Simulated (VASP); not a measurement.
# Zn (P6_3/mmc) in VASP: further runs

Runs on Zn. Level: PBEsol. Tasks: single point.

Everything below comes from runs of VASP 6.6.1. Logs are shortened: lines on timing, memory, paths and dates and some standing lists are left out, and cuts for length are marked.

## Step 1: The cell of the first run

It takes space group P6_3/mmc (No. 194, hexagonal). Conventional cell: a = 2.634 Å, b = 2.634 Å, c = 4.676 Å, α = 90.00°, β = 90.00°, γ = 120.00°. Zn (site symmetry -6m2) has 12 Zn at 2.63 to 2.79 Å within 3.5 Å.

## Step 2: Single point, PBEsol

INCAR reads:

```
PREC = Accurate ; ENCUT = 500
EDIFF = 1E-6 ; ISMEAR = 0
SIGMA = 0.1 ; LREAL = False
LASPH = True ; NELM = 120
ALGO = Normal ; ISIF = 2
LWAVE = False ; LCHARG = False
GGA = PS ; NBANDS = 19
GGA_COMPAT = False
```

KPOINTS reads:

```
regular mesh
0
Gamma
  9 9 4
```

POSCAR reads:

```
Zn
1.0
    2.6344655245      0.0000000000      0.0000000000
   -1.3172327622      2.2815140696      0.0000000000
    0.0000000000      0.0000000000      4.6762641127
Zn
2
Direct
    0.3333333333      0.6666666667      0.2500000000
    0.6666666667      0.3333333333      0.7500000000
```

Potentials or basis: VASP PAW PBE potentials, release 64 (Zn).

Launch:

```sh
cat potpaw_PBE.64/Zn/POTCAR > POTCAR
mpirun -np 1 vasp_std > vasp.out
```

OUTCAR:

```text
PREC = Accurate
   ENCUT = 500
   EDIFF = 1E-6
   ISMEAR = 0
   LREAL = False
   LASPH = True
   NELM = 120
   ISIF = 2
   GGA = PS

 ion  position               nearest neighbor table
   1  0.333  0.667  0.250-   2 2.79   2 2.79   2 2.79   2 2.79   2 2.79   2 2.79
   2  0.667  0.333  0.750-   1 2.79   1 2.79   1 2.79   1 2.79   1 2.79   1 2.79

  LATTYP: Found a hexagonal cell.
 ALAT       =     2.6344655245
 C/A-ratio  =     1.7750333300

  Lattice vectors:

 A1 = (   2.6344655245,   0.0000000000,   0.0000000000)
 A2 = (  -1.3172327622,   2.2815140696,   0.0000000000)
 A3 = (   0.0000000000,   0.0000000000,   4.6762641127)

Analysis of symmetry for initial positions (statically):
=====================================================================
 Subroutine PRICEL returns:
 Original cell was already a primitive cell.

 Routine SETGRP: Setting up the symmetry group for a
 hexagonal supercell.

 Subroutine GETGRP returns: Found 24 space group operations
 (whereof 12 operations were pure point group operations)
 out of a pool of 24 trial point group operations.

The static configuration has the point symmetry D_3d.
 The point group associated with its full space group is D_6h.

Analysis of symmetry for dynamics (positions and initial velocities):
=====================================================================
 Subroutine PRICEL returns:
 Original cell was already a primitive cell.

 Routine SETGRP: Setting up the symmetry group for a
 hexagonal supercell.

 Subroutine GETGRP returns: Found 24 space group operations
 (whereof 12 operations were pure point group operations)
 out of a pool of 24 trial point group operations.

The dynamic configuration has the point symmetry D_3d.
 The point group associated with its full space group is D_6h.

 Subroutine INISYM returns: Found 24 space group operations
 (whereof 12 operations are pure point group operations),
 and found     1 'primitive' translations

----------------------------------------------------------------------------------------

                                     Primitive cell

  volume of cell :      28.1070

  direct lattice vectors                    reciprocal lattice vectors
     2.634465524  0.000000000  0.000000000     0.379583635  0.219152714  0.000000000
    -1.317232762  2.281514070  0.000000000     0.000000000  0.438305428  0.000000000
     0.000000000  0.000000000  4.676264113     0.000000000  0.000000000  0.213845920

  length of vectors
     2.634465524  2.634465524  4.676264113     0.438305428  0.438305428  0.213845920

  position of ions in fractional coordinates (direct lattice)
     0.333333333  0.666666667  0.250000000
     0.666666667  0.333333333  0.750000000

  ion indices of the primitive-cell ions
   primitive index   ion index
                 1           1
                 2           2

----------------------------------------------------------------------------------------

 KPOINTS: regular mesh

Automatic generation of k-mesh.
 Grid dimensions read from file:
 generate k-points for:    9    9    4

 Generating k-lattice:

  Cartesian coordinates                     Fractional coordinates (reciprocal lattice)
     0.042175959  0.024350302  0.000000000     0.111111111  0.000000000  0.000000000
     0.000000000  0.048700603  0.000000000     0.000000000  0.111111111  0.000000000
     0.000000000  0.000000000  0.053461480     0.000000000  0.000000000  0.250000000

  Length of vectors
     0.048700603  0.048700603  0.053461480

  Shift w.r.t. Gamma in fractional coordinates (k-lattice)
     0.000000000  0.000000000  0.000000000

 Subroutine IBZKPT returns following result:
 ===========================================

 Found     36 irreducible k-points:

 Following reciprocal coordinates:
            Coordinates               Weight
  0.000000  0.000000  0.000000      1.000000
  0.111111  0.000000  0.000000      6.000000
  0.222222  0.000000  0.000000      6.000000
  0.333333  0.000000  0.000000      6.000000
  0.444444  0.000000  0.000000      6.000000
  0.111111  0.111111  0.000000      6.000000
[... 16 lines left out ...]
  0.333333  0.222222  0.250000     24.000000
  0.333333  0.333333  0.250000      4.000000
 [... further k-points ...]
   k-points           NKPTS =     36   k-points in BZ     NKDIM =     36   number of bands    NBANDS=     19
   number of dos      NEDOS =    301   number of ions     NIONS =      2
   total plane-waves  NPLWV =  14400
   dimension x,y,z NGX =    20 NGY =   20 NGZ =   36
   dimension x,y,z NGXF=    40 NGYF=   40 NGZF=   72
   ions per type =               2
   NGX,Y,Z   is equivalent  to a cutoff of  12.62, 12.62, 12.80 a.u.
   NGXF,Y,Z  is equivalent  to a cutoff of  25.24, 25.24, 25.60 a.u.
 SYSTEM =  unknown system
   PREC   = accura    normal or accurate (medium, high low for compatibility)
   ISTART =      0    job   : 0-new  1-cont  2-samecut
   ICHARG =      2    charge: 1-file 2-atom 10-const
   ISPIN  =      1    spin polarized calculation?
   LNONCOLLINEAR =      F non collinear calculations
   LSORBIT =      F    spin-orbit coupling
   LASPH  =      T    aspherical Exc in radial PAW
   ENCUT  =  500.0 eV  36.75 Ry    6.06 a.u.   4.80  4.80  8.53*2*pi/ulx,y,z
   NELM   =    120;   NELMIN=  2; NELMDL= -5     # of ELM steps
   EDIFF  = 0.1E-05   stopping-criterion for ELM
   LREAL  =      F    real-space projection
   EDIFFG = 0.1E-04   stopping-criterion for IOM
   NSW    =      0    number of steps for IOM
   IBRION =     -1    ionic relax: 0-MD 1-quasi-New 2-CG
   NFREE  =      0    steps in history (QN), initial steepest desc. (CG)
   ISIF   =      2    stress and relaxation
   ISYM   =      2    0-nonsym 1-usesym 2-fastsym
   POTIM  = 0.5000    time-step for ionic-motion
   TEBEG  =    0.0;   TEEND  =   0.0 temperature during run
   PSTRESS=    0.0 pullay stress
   NELECT =      24.0000    total number of electrons
   NUPDOWN=      -1.0000    fix difference up-down
   EMIN   =  10.00;   EMAX   =-10.00  energy-range for DOS
   EFERMI =   0.00;   METHOD = LEGACY
   ISMEAR =     0;   SIGMA  =   0.10  broadening in eV -4-tet -1-fermi 0-gaus
   EFERMI_NEDOS =   21; number of points for ismear=-14 and -15
   IALGO  =     38    algorithm
   IMIX   =      4    mixing-type and parameters
     AMIX     =   0.40;   BMIX     =  1.00
     AMIX_MAG =   1.60;   BMIX_MAG =  1.00
  volume/ion in A,a.u.               =      14.05        94.84
  Fermi-wavevector in a.u.,A,eV,Ry     =   1.553127  2.934985 32.820027  2.412204
  Thomas-Fermi vector in A             =   2.657403
   LORBIT       =      0    0 simple, 1 ext, 2 COOP (PROOUT), +10 PAW based schemes
   GGA     = PS    functional components
   LHFCALC =     F    Hartree Fock is set to
   AEXX    =    0.0000 exact exchange contribution
   IVDW    =     0    specifies the selected vdW correction
   LEPSILON=     F    determine dielectric tensor
   LRPA    =     F    only Hartree local field effects (RPA)
 non-spin polarized calculation
 Gauss-broadening in eV      SIGMA  =   0.10
  energy-cutoff  :      500.00
  volume of cell :       28.11
 maximum number of plane-waves:       725
 NGX is ok and might be reduce to    20

 number of electron      23.9999993 magnetization

 Free energy of the ion-electron system (eV)
  ---------------------------------------------------
  ext. energy  EPLUGINS =         0.00000000
  ---------------------------------------------------
  free energy    TOTEN  =        -3.14221510 eV

  energy without entropy =       -3.13659093  energy(sigma->0) =       -3.13940301

 E-fermi :   3.6085     XC(G=0): -12.1302

 val. band max:        3.5902713441   @ k =   0.3333   0.2222   0.0000
 cond. band min:       3.8319173763   @ k =   0.3333   0.3333   0.2500
 fundamental gap:      0.2416460321
 Fermi energy:         3.6085371030

 k-point     1 :       0.0000    0.0000    0.0000
  band No.  band energies     occupation
      1      -7.5349      2.00000
      2      -5.3514      2.00000
      3      -4.5223      2.00000
      4      -4.3271      2.00000
      5      -4.3271      2.00000
      6      -4.2545      2.00000
[... 11 lines left out ...]
     18      22.7754      0.00000
     19      22.7754      0.00000

 k-point     2 :       0.1111    0.0000    0.0000
  band No.  band energies     occupation
      1      -7.1646      2.00000
      2      -5.1998      2.00000
      3      -4.5091      2.00000
      4      -4.3432      2.00000
      5      -4.2837      2.00000
      6      -4.2363      2.00000
[... 11 lines left out ...]
     18      22.4888      0.00000
     19      23.6303      0.00000

 k-point     3 :       0.2222    0.0000    0.0000
  band No.  band energies     occupation
      1      -6.1389      2.00000
      2      -4.9514      2.00000
      3      -4.4877      2.00000
      4      -4.4053      2.00000
      5      -4.3968      2.00000
      6      -4.1184      2.00000
[... 11 lines left out ...]
     18      19.3572      0.00000
     19      21.4588      0.00000

 k-point     4 :       0.3333    0.0000    0.0000
  band No.  band energies     occupation
      1      -5.2052      2.00000
      2      -4.9988      2.00000
      3      -4.7344      2.00000
      4      -4.3150      2.00000
      5      -4.2017      2.00000
      6      -4.1697      2.00000
[... 407 lines left out ...]
     18      17.0204      0.00000
     19      18.7521      0.00000

 k-point    23 :       0.3333    0.2222    0.2500
  band No.  band energies     occupation
      1      -4.8815      2.00000
      2      -4.7395      2.00000
      3      -4.6234      2.00000
      4      -4.5187      2.00000
      5      -4.4117      2.00000
      6      -4.1028      2.00000
[... 11 lines left out ...]
     18      14.5060      0.00000
     19      17.6283      0.00000

 k-point    24 :       0.3333    0.3333    0.2500
  band No.  band energies     occupation
      1      -4.7139      2.00000
      2      -4.6427      2.00000
      3      -4.6427      2.00000
      4      -4.4632      2.00000
      5      -4.3277      2.00000
      6      -4.3277      2.00000
[... 11 lines left out ...]
     18      13.8482      0.00000
     19      15.0071      0.00000

 [... further k-points ...]

------------------------ aborting loop because EDIFF is reached ----------------------------------------

  FORCE on cell =-STRESS in cart. coord.  units (eV):
  Direction    XX          YY          ZZ          XY          YZ          ZX
  --------------------------------------------------------------------------------------
  -------------------------------------------------------------------------------------
  Total        0.0806775      0.0806775      0.0466061      0.0000000     -0.0000000      0.0000000
  in kB        4.5988391      4.5988391      2.6566778      0.0000000     -0.0000000      0.0000000
  external PRESSURE =       3.9514520 kB  Pullay stress =       0.0000000 kB

 VOLUME and BASIS-vectors are now :
 -----------------------------------------------------------------------------
  energy-cutoff  :      500.00
  volume of cell :       28.11
      direct lattice vectors                 reciprocal lattice vectors
     2.634465524  0.000000000  0.000000000     0.379583635  0.219152714  0.000000000
    -1.317232762  2.281514070  0.000000000     0.000000000  0.438305428  0.000000000
     0.000000000  0.000000000  4.676264113     0.000000000  0.000000000  0.213845920

 POSITION                                       TOTAL-FORCE (eV/Angst)
 -----------------------------------------------------------------------------------
     -0.00000      1.52101      1.16907        -0.000000      0.000000      0.000000
      1.31723      0.76050      3.50720         0.000000     -0.000000      0.000000
 -----------------------------------------------------------------------------------
    total drift:                               -0.000000      0.000000      0.000000

  FREE ENERGIE OF THE ION-ELECTRON SYSTEM (eV)
  ---------------------------------------------------
  free  energy   TOTEN  =        -3.1422150980 eV

  energy  without entropy=       -3.1365909316  energy(sigma->0) =       -3.13940301
```

Run time: 10 s. Hardware: 1 thread of Intel Xeon 8481C, shared host; peak memory 0.14 GiB.

Results:

```yaml
Free_energy: -3.1422 eV
Pressure: 0.4 GPa
Band_gap_on_the_k_mesh: zero (bands 12 and 13 overlap by 3.21 eV)
```

Caveat: the PAW data sets were made with another functional, which shifts forces and pressure a little.

## Step 3: Single point, PBEsol

INCAR reads:

```
ALGO     = Normal         # electronic algorithm
EDIFF    = 1E-6           # SCF threshold, eV
ENCUT    = 500            # plane-wave cutoff, eV
GGA      = PS             # functional
GGA_COMPAT= F            
ISIF     = 2              # what is computed and relaxed
ISMEAR   = 0              # smearing method
LASPH    = T              # aspherical terms in the spheres
LCHARG   = F              # write CHGCAR
LREAL    = F              # projectors in reciprocal space
LWAVE    = F              # write WAVECAR
NBANDS   = 32             # bands
NELM     = 120            # most SCF steps
PREC     = Accurate       # precision mode
SIGMA    = 0.1            # smearing width, eV
```

KPOINTS reads:

```
k-points
0
Gamma
  9 9 2
```

POSCAR reads:

```
Zn
1.0
    2.8538749427      0.0000000000      0.0000000000
   -1.4269374713      2.4715281996      0.0000000000
    0.0000000000      0.0000000000      9.2043099678
Zn
4
Direct
    0.0000000000      0.0000000000      0.0000000000
    0.0000000000      0.0000000000      0.5000000000
    0.3333333333      0.6666666667      0.7500000000
    0.6666666667      0.3333333333      0.2500000000
```

Potentials or basis: VASP PAW PBE potentials, release 64 (Zn).

Launch:

```sh
cat potpaw_PBE.64/Zn/POTCAR > POTCAR
mpirun -np 1 vasp_std > vasp.out
```

OUTCAR:

```text
EDIFF = 1E-6
   ENCUT = 500
   GGA = PS
   ISIF = 2
   ISMEAR = 0
   LASPH = T
   LREAL = F
   NELM = 120
   PREC = Accurate

 ion  position               nearest neighbor table
   1  0.000  0.000  0.000-   3 2.83   4 2.83   3 2.83   4 2.83   4 2.83   3 2.83
   2  0.000  0.000  0.500-   3 2.83   4 2.83   3 2.83   4 2.83   4 2.83   3 2.83
   3  0.333  0.667  0.750-   1 2.83   2 2.83   1 2.83   2 2.83   1 2.83   2 2.83
   4  0.667  0.333  0.250-   1 2.83   2 2.83   1 2.83   2 2.83   1 2.83   2 2.83

  LATTYP: Found a hexagonal cell.
 ALAT       =     2.8538749427
 C/A-ratio  =     3.2251973729

  Lattice vectors:

 A1 = (   2.8538749427,   0.0000000000,   0.0000000000)
 A2 = (  -1.4269374713,   2.4715281996,   0.0000000000)
 A3 = (   0.0000000000,   0.0000000000,   9.2043099678)

Analysis of symmetry for initial positions (statically):
=====================================================================
 Subroutine PRICEL returns:
 Original cell was already a primitive cell.

 Routine SETGRP: Setting up the symmetry group for a
[... 170 lines left out ...]
  free energy    TOTEN  =        -5.99135407 eV

  energy without entropy =       -5.98481451  energy(sigma->0) =       -5.98808429

 E-fermi :   2.4318     XC(G=0): -11.3741

 val. band max:        2.3167822201   @ k =   0.3333   0.2222   0.5000
 cond. band min:       2.4556024890   @ k =   0.4444  -0.0000   0.5000
 fundamental gap:      0.1388202689
 Fermi energy:         2.4318351745

 k-point     1 :       0.0000    0.0000    0.0000
  band No.  band energies     occupation
      1      -7.3945      2.00000
      2      -5.8620      2.00000
      3      -5.8558      2.00000
      4      -5.5968      2.00000
      5      -4.9774      2.00000
      6      -4.9774      2.00000
[... 829 lines left out ...]
     31       6.4671      0.00000
     32       6.4671      0.00000

------------------------ aborting loop because EDIFF is reached ----------------------------------------

  FORCE on cell =-STRESS in cart. coord.  units (eV):
  Direction    XX          YY          ZZ          XY          YZ          ZX
  --------------------------------------------------------------------------------------
  -------------------------------------------------------------------------------------
  Total       -3.0009037     -3.0009037     -4.0760896     -0.0000000      0.0000000     -0.0000000
  in kB      -74.0578154    -74.0578154   -100.5917948     -0.0000000      0.0000000     -0.0000000
  external PRESSURE =     -82.9024752 kB  Pullay stress =       0.0000000 kB

 VOLUME and BASIS-vectors are now :
 -----------------------------------------------------------------------------
  energy-cutoff  :      500.00
  volume of cell :       64.92
      direct lattice vectors                 reciprocal lattice vectors
     2.853874943  0.000000000  0.000000000     0.350400778  0.202303983  0.000000000
    -1.426937471  2.471528200  0.000000000     0.000000000  0.404607967  0.000000000
     0.000000000  0.000000000  9.204309968     0.000000000  0.000000000  0.108644755

 POSITION                                       TOTAL-FORCE (eV/Angst)
 -----------------------------------------------------------------------------------
      0.00000      0.00000      0.00000         0.000000      0.000000     -0.000000
      0.00000      0.00000      4.60215         0.000000      0.000000     -0.000000
     -0.00000      1.64769      6.90323        -0.000000      0.000000      0.000000
      1.42694      0.82384      2.30108         0.000000     -0.000000      0.000000
 -----------------------------------------------------------------------------------
    total drift:                                0.000000      0.000000      0.000000

  FREE ENERGIE OF THE ION-ELECTRON SYSTEM (eV)
  ---------------------------------------------------
  free  energy   TOTEN  =        -5.9913540680 eV

  energy  without entropy=       -5.9848145075  energy(sigma->0) =       -5.98808429
```

OSZICAR:

```text
N       E                     dE             d eps       ncg     rms          rms(c)
DAV:   1     0.286490133822E+03    0.28649E+03   -0.22857E+04  1560   0.228E+03
DAV:   2     0.118533040860E+02   -0.27464E+03   -0.26171E+03  1552   0.390E+02
DAV:   3    -0.624308383487E+01   -0.18096E+02   -0.17903E+02  1768   0.111E+02
DAV:   4    -0.646712715595E+01   -0.22404E+00   -0.22398E+00  1680   0.134E+01
DAV:   5    -0.646753978261E+01   -0.41263E-03   -0.41262E-03  1768   0.503E-01    0.497E+00
DAV:   6    -0.602042748866E+01    0.44711E+00   -0.22301E+00  1768   0.234E+01    0.388E+00
DAV:   7    -0.600295058995E+01    0.17477E-01   -0.72813E-02  1728   0.353E+00    0.220E+00
DAV:   8    -0.599150523130E+01    0.11445E-01   -0.58966E-03  1976   0.180E+00    0.138E-01
DAV:   9    -0.599136959335E+01    0.13564E-03   -0.13465E-03  1800   0.120E+00    0.461E-02
DAV:  10    -0.599134924761E+01    0.20346E-04   -0.34743E-04  1912   0.326E-01    0.288E-02
DAV:  11    -0.599135432613E+01   -0.50785E-05   -0.10214E-04  1696   0.235E-01    0.798E-03
DAV:  12    -0.599135432002E+01    0.61082E-08   -0.10396E-05  1688   0.511E-02    0.311E-03
DAV:  13    -0.599135406800E+01    0.25202E-06   -0.16201E-06   904   0.412E-02
   1 F= -.59913541E+01 E0= -.59880843E+01  d E =-.653956E-02
```

stdout:

```text
POSCAR found type information on POSCAR Zn
 POSCAR found :  1 types and       4 ions
 scaLAPACK will be used
 -----------------------------------------------------------------------------
|                                                                             |
|                                                                             |
|     You enforced a specific xc type in the INCAR file but a different       |
|     I HOPE YOU KNOW WHAT YOU ARE DOING!                                     |
|                                                                             |
 -----------------------------------------------------------------------------

 LDA part: xc-table for (Slater+PW92), standard interpolation
 POSCAR, INCAR and KPOINTS ok, starting setup
 FFT: planning ... GRIDC
 FFT: planning ... GRID_SOFT
 FFT: planning ... GRID
 WAVECAR not read
 entering main loop
```

Wall time 32 s (1 thread of Intel Xeon (Emerald Rapids), shared host); peak memory 0.19 GiB.

What came out:

| Item | Value |
| --- | --- |
| Free energy | -5.9914 eV |
| Pressure | -8.3 GPa |
| Band gap on the k mesh | zero (bands 24 and 25 overlap by 2.95 eV) |

Caveat: the cell stands under tension; the PAW data sets were made with another functional, which shifts forces and pressure a little.

The gap in the log of VASP goes by the Fermi energy; the results here count the filled bands.